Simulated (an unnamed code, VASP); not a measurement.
## Two plane-wave programs on MgS

```
CELL_PARAMETERS angstrom
0.00000 2.82589 2.82589
2.82589 0.00000 2.82589
2.82589 2.82589 0.00000
ATOMIC_POSITIONS crystal
Mg 0.00000 0.00000 0.00000
S 0.25000 0.25000 0.25000
```

Alike in both runs: task single point; functional HSE06; k mesh 6 × 6 × 6; no spin polarisation.

```csv
,VASP,unnamed code
version,VASP 6.6.1,unnamed code
potentials or method,"VASP PAW PBE potentials, release 64 (Mg, S)","scalar-relativistic, plane waves, PAW"
plane-wave cutoff (eV),520,420
occupations,"gaussian, width 0.01 eV",fixed
valence electrons in the cell,8,16
```

```csv
,VASP,unnamed code,unnamed code less VASP
gap on the k mesh at the Fermi level (eV),4.54,4.56,+0.017
least direct gap on the mesh (eV),4.54,4.56,+0.017
pressure (GPa),0.2,0.4,+0.17
```

VASP's potentials hold 8 valence electrons a cell and the unnamed code's 16, so a difference there can come from the potentials and not from the codes. The unnamed code's warnings: stress exchange threshold loose, stress scf threshold loose.

Run times:

- unnamed code: 19 s of wall time on 4 threads of an Arm Neoverse V1, started by `dft run input.yaml --threads 4 --pin off --max-ram 10240MiB --backend cpu --events-out ev --progress --plain --runs-dir out`.

Each time is that of a single run on a host shared with other jobs, which can slow it. A run may also have computed things that aren't shown. The unnamed code was a development build. These times show the scale of the cost.
